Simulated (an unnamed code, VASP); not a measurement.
## Two plane-wave programs on Si

Contents of INCAR:

```
SYSTEM = Si
PREC = Accurate
ENCUT = 520
EDIFF = 1E-6
ISMEAR = -1
SIGMA = 0.1
LREAL = .FALSE.
LASPH = .TRUE.
NELM = 100
ALGO = Normal
ISIF = 2
LWAVE = .FALSE.
LCHARG = .TRUE.
LELF = .TRUE.
LVHAR = .TRUE.
NBANDS = 16
```

Contents of KPOINTS:

```
regular mesh
0
G
  15 15 4
  0 0 0
```

POSCAR

```
Si
1.0
    2.7869848880      0.0000000000      0.0000000000
   -1.3934924440      2.4135997130      0.0000000000
    0.0000000000      0.0000000000      9.2470111026
Si
4
Direct
    0.0000000000      0.0000000000      1.0000000000
    1.0000000000      0.0000000000      0.5000000000
    0.3333333333      0.6666666667      0.2500000000
    0.6666666667      0.3333333333      0.7500000000
```

Input for the unnamed code:

```yaml
crystal:
  lattice:
    - [2.786984888, 0.0, 0.0]
    - [-1.393492444, 2.413599713, 0.0]
    - [0.0, 0.0, 9.2470111026]
  atoms:
    - { symbol: Si, position: [0.0, 0.0, 1.0] }
    - { symbol: Si, position: [1.0, 0.0, 0.5] }
    - { symbol: Si, position: [0.3333333333, 0.6666666667, 0.25] }
    - { symbol: Si, position: [0.6666666667, 0.3333333333, 0.75] }
hamiltonian:
  xc: lda
  pseudopotentials:
    kind: paw
    paw:
      Si: "pseudopotentials/Si.paw"
basis:
  ecutwfc: 420
  fft_grid_basis: typed
kpoints:
  mp_grid: { grid: [15, 15, 4], shift: [0, 0, 0] }
magnetization:
  spin_polarized: false
scf:
  occupations: { method: fermi_dirac, width: 0.1 }
  lower_state_search: "off"
output:
  stress: true
```

Alike in both runs: task single point; functional LDA; k mesh 15 × 15 × 4; occupations fermi-dirac, width 0.1 eV; no spin polarisation.

|  | VASP | unnamed code |
| --- | --- | --- |
| version | VASP 6.6.1 | unnamed code |
| potentials or method | VASP PAW LDA potentials, release 64 (Si), cutoff 520 eV | plane waves (420 eV) with PAW, scalar-relativistic |
| valence electrons in the cell | 16 | 16 |

```tsv
	VASP	unnamed code	unnamed code less VASP
pressure (GPa)	-8.3	-8.3	-0.02
traceless stress, the component that is largest in VASP (GPa)	1.14	1.14	-0.005
```

LDA's correlation is that of Perdew and Zunger in VASP and of Perdew and Wang (1992) in the unnamed code.

Run times:

|  | unnamed code | VASP |
| --- | --- | --- |
| wall time | 2.4 s | not given |
| run on | 2 threads | 1 core |
| processor | Arm Neoverse V1 | Intel Xeon Platinum 8559C (Emerald Rapids) |
| launch command | not recorded | `mpirun -np 1 vasp_std > vasp.out` |

Each run was timed once on a shared host, so it is rough. A time includes anything else that the run computed. The unnamed code was a development build.
